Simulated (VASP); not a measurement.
# MgSe (l.bB) (F-43m) in VASP: single point with LDA

Aim: the single point of MgSe (l.bB) with LDA.

All numbers are computed with VASP 6.6.1; they aren't measurements. Logs are shortened: lines on timing, memory, paths and dates and some standing lists are left out, and cuts for length are marked.

**1. The cell of the first run**

The structure is cubic, space group F-43m (No. 216). Conventional cell: a = 5.871 Å, b = 5.871 Å, c = 5.871 Å, α = 90.00°, β = 90.00°, γ = 90.00°. Within 3.4 Å of Mg (site symmetry -43m) lie 4 Se at 2.54 Å. Se (site symmetry -43m) has 4 Mg at 2.54 Å within 3.4 Å.

**2. Single point, LDA**

File INCAR:

```
PREC = Accurate ; ENCUT = 600
EDIFF = 1E-6 ; ISMEAR = 0
SIGMA = 0.02 ; LREAL = F
LASPH = T ; NELM = 120
ALGO = Normal ; ISIF = 2
LWAVE = F ; LCHARG = F
GGA = CA ; NBANDS = 11
GGA_COMPAT = F
```

File KPOINTS:

```
Automatic mesh
0
Gamma
  8 8 8
```

File POSCAR:

```
MgSe
1.0
    0.0000000000      2.9356323543      2.9356323543
    2.9356323543      0.0000000000      2.9356323543
    2.9356323543      2.9356323543      0.0000000000
Mg Se
1 1
Direct
    0.0000000000      0.0000000000      0.0000000000
    0.2500000000      0.2500000000      0.2500000000
```

Potentials or basis: VASP PAW LDA potentials, release 64 (Mg, Se).

The run is started by

```
> cat potpaw_LDA.64/Mg/POTCAR potpaw_LDA.64/Se/POTCAR > POTCAR
> mpirun -np 1 vasp_std > vasp.out
```

OUTCAR:

```text
PREC = Accurate
   ENCUT = 600
   EDIFF = 1E-6
   ISMEAR = 0
   LREAL = F
   LASPH = T
   NELM = 120
   ISIF = 2
   GGA = CA

 ion  position               nearest neighbor table
   1  0.000  0.000  0.000-   2 2.54   2 2.54   2 2.54   2 2.54
   2  0.250  0.250  0.250-   1 2.54   1 2.54   1 2.54   1 2.54

  LATTYP: Found a face centered cubic cell.
 ALAT       =     5.8712647086

  Lattice vectors:

 A1 = (   0.0000000000,   2.9356323543,   2.9356323543)
 A2 = (   2.9356323543,   0.0000000000,   2.9356323543)
 A3 = (   2.9356323543,   2.9356323543,   0.0000000000)

Analysis of symmetry for initial positions (statically):
=====================================================================
 Subroutine PRICEL returns:
 Original cell was already a primitive cell.

 Routine SETGRP: Setting up the symmetry group for a
 face centered cubic supercell.

 Subroutine GETGRP returns: Found 24 space group operations
 (whereof 24 operations were pure point group operations)
 out of a pool of 48 trial point group operations.

The static configuration has the point symmetry T_d .

Analysis of symmetry for dynamics (positions and initial velocities):
=====================================================================
 Subroutine PRICEL returns:
 Original cell was already a primitive cell.

 Routine SETGRP: Setting up the symmetry group for a
 face centered cubic supercell.

 Subroutine GETGRP returns: Found 24 space group operations
 (whereof 24 operations were pure point group operations)
 out of a pool of 48 trial point group operations.

The dynamic configuration has the point symmetry T_d .

 Subroutine INISYM returns: Found 24 space group operations
 (whereof 24 operations are pure point group operations),
 and found     1 'primitive' translations

----------------------------------------------------------------------------------------

                                     Primitive cell

  volume of cell :      50.5982

  direct lattice vectors                    reciprocal lattice vectors
     0.000000000  2.935632354  2.935632354    -0.170321055  0.170321055  0.170321055
     2.935632354  0.000000000  2.935632354     0.170321055 -0.170321055  0.170321055
     2.935632354  2.935632354  0.000000000     0.170321055  0.170321055 -0.170321055

  length of vectors
     4.151611090  4.151611090  4.151611090     0.295004721  0.295004721  0.295004721

  position of ions in fractional coordinates (direct lattice)
     0.000000000  0.000000000  0.000000000
     0.250000000  0.250000000  0.250000000

  ion indices of the primitive-cell ions
   primitive index   ion index
                 1           1
                 2           2
[... 78 lines left out ...]
   ISIF   =      2    stress and relaxation
   ISYM   =      2    0-nonsym 1-usesym 2-fastsym
   POTIM  = 0.5000    time-step for ionic-motion
   TEBEG  =    0.0;   TEEND  =   0.0 temperature during run
   PSTRESS=    0.0 pullay stress
   NELECT =       8.0000    total number of electrons
   NUPDOWN=      -1.0000    fix difference up-down
   EMIN   =  10.00;   EMAX   =-10.00  energy-range for DOS
   EFERMI =   0.00;   METHOD = LEGACY
   ISMEAR =     0;   SIGMA  =   0.02  broadening in eV -4-tet -1-fermi 0-gaus
   EFERMI_NEDOS =   21; number of points for ismear=-14 and -15
   IALGO  =     38    algorithm
   IMIX   =      4    mixing-type and parameters
     AMIX     =   0.40;   BMIX     =  1.00
     AMIX_MAG =   1.60;   BMIX_MAG =  1.00
  volume/ion in A,a.u.               =      25.30       170.73
  Fermi-wavevector in a.u.,A,eV,Ry     =   0.885238  1.672856 10.662145  0.783646
  Thomas-Fermi vector in A             =   2.006244
   LORBIT       =      0    0 simple, 1 ext, 2 COOP (PROOUT), +10 PAW based schemes
   GGA     = CA    functional components
   LHFCALC =     F    Hartree Fock is set to
   AEXX    =    0.0000 exact exchange contribution
   IVDW    =     0    specifies the selected vdW correction
   LEPSILON=     F    determine dielectric tensor
   LRPA    =     F    only Hartree local field effects (RPA)
 non-spin polarized calculation
 Gauss-broadening in eV      SIGMA  =   0.02
  energy-cutoff  :      600.00
  volume of cell :       50.60
 maximum number of plane-waves:      1708
 NGX is ok and might be reduce to    36
   NGX = 17   NGY = 17   NGZ = 17

 number of electron       8.0000000 magnetization

 Free energy of the ion-electron system (eV)
  ---------------------------------------------------
  ext. energy  EPLUGINS =         0.00000000
  ---------------------------------------------------
  free energy    TOTEN  =        -8.47060459 eV

  energy without entropy =       -8.47060459  energy(sigma->0) =       -8.47060459

 E-fermi :   0.9406     XC(G=0):  -8.6607

 val. band max:        0.8050455469   @ k =   0.0000   0.0000   0.0000
 cond. band min:       3.3714992079   @ k =   0.0000   0.0000   0.0000
 fundamental gap:      2.5664536610
 Fermi energy:         0.9406267142

 k-point     1 :       0.0000    0.0000    0.0000
  band No.  band energies     occupation
      1     -10.9633      2.00000
      2       0.8050      2.00000
      3       0.8050      2.00000
      4       0.8050      2.00000
      5       3.3715      0.00000
      6       7.8858      0.00000
      7       7.8858      0.00000
      8       7.8858      0.00000
      9      11.1393      0.00000
     10      11.1393      0.00000
     11      12.4393      0.00000
[... 309 lines left out ...]
 k-point    24 :      -0.3750    0.2500    0.1250
  band No.  band energies     occupation
      1     -10.2502      2.00000
      2      -2.2470      2.00000
      3      -0.6797      2.00000
      4       0.0509      2.00000
      5       6.1639      0.00000
      6       6.5451      0.00000
      7       8.9198      0.00000
      8       9.1422      0.00000
      9      11.0852      0.00000
     10      12.7324      0.00000
     11      14.3328      0.00000

 [... further k-points ...]
[... 5 lines left out ...]
  --------------------------------------------------------------------------------------
  -------------------------------------------------------------------------------------
  Total       -0.0487739     -0.0487739     -0.0487739     -0.0000000      0.0000000     -0.0000000
  in kB       -1.5444110     -1.5444110     -1.5444110     -0.0000000      0.0000000     -0.0000000
  external PRESSURE =      -1.5444110 kB  Pullay stress =       0.0000000 kB

 VOLUME and BASIS-vectors are now :
 -----------------------------------------------------------------------------
  energy-cutoff  :      600.00
  volume of cell :       50.60
      direct lattice vectors                 reciprocal lattice vectors
     0.000000000  2.935632354  2.935632354    -0.170321055  0.170321055  0.170321055
     2.935632354  0.000000000  2.935632354     0.170321055 -0.170321055  0.170321055
     2.935632354  2.935632354  0.000000000     0.170321055  0.170321055 -0.170321055

 POSITION                                       TOTAL-FORCE (eV/Angst)
 -----------------------------------------------------------------------------------
      0.00000      0.00000      0.00000        -0.000000     -0.000000     -0.000000
      1.46782      1.46782      1.46782         0.000000      0.000000      0.000000
 -----------------------------------------------------------------------------------
    total drift:                                0.000000      0.000000      0.000000

  FREE ENERGIE OF THE ION-ELECTRON SYSTEM (eV)
  ---------------------------------------------------
  free  energy   TOTEN  =        -8.4706045943 eV

  energy  without entropy=       -8.4706045943  energy(sigma->0) =       -8.47060459
```

stdout:

```text
POSCAR found type information on POSCAR MgSe
 POSCAR found :  2 types and       2 ions
 scaLAPACK will be used
 LDA part: xc-table for (Slater(with rela. corr.)+CA(PZ))
 , standard interpolation
 POSCAR, INCAR and KPOINTS ok, starting setup
 FFT: planning ... GRIDC
 FFT: planning ... GRID_SOFT
 FFT: planning ... GRID
 WAVECAR not read
 entering main loop
```

Run time: 12 s. Hardware: 1 thread of Intel Xeon Platinum 8488C (Sapphire Rapids), shared host; peak memory 0.17 GiB.

What came out:

- Free energy: -8.4706 eV
- Pressure: -0.2 GPa
- Band gap on the k mesh: 2.57 eV, direct

Levels at points of the mesh, in eV from the valence-band top:
| k point | band 1 | band 2 | band 3 | band 4 | band 5 | band 6 | band 7 | band 8 |
| --- | --- | --- | --- | --- | --- | --- | --- | --- |
| (0.00, 0.00, 0.00) | -11.77 | 0.00 | 0.00 | 0.00 | 2.57 | 7.08 | 7.08 | 7.08 |
| (0.50, 0.00, 0.00) | -11.16 | -3.40 | -0.39 | -0.39 | 4.15 | 6.86 | 6.86 | 8.13 |
| (0.50, 0.50, 0.00) | -10.96 | -3.10 | -1.18 | -1.18 | 3.23 | 4.78 | 10.83 | 11.33 |
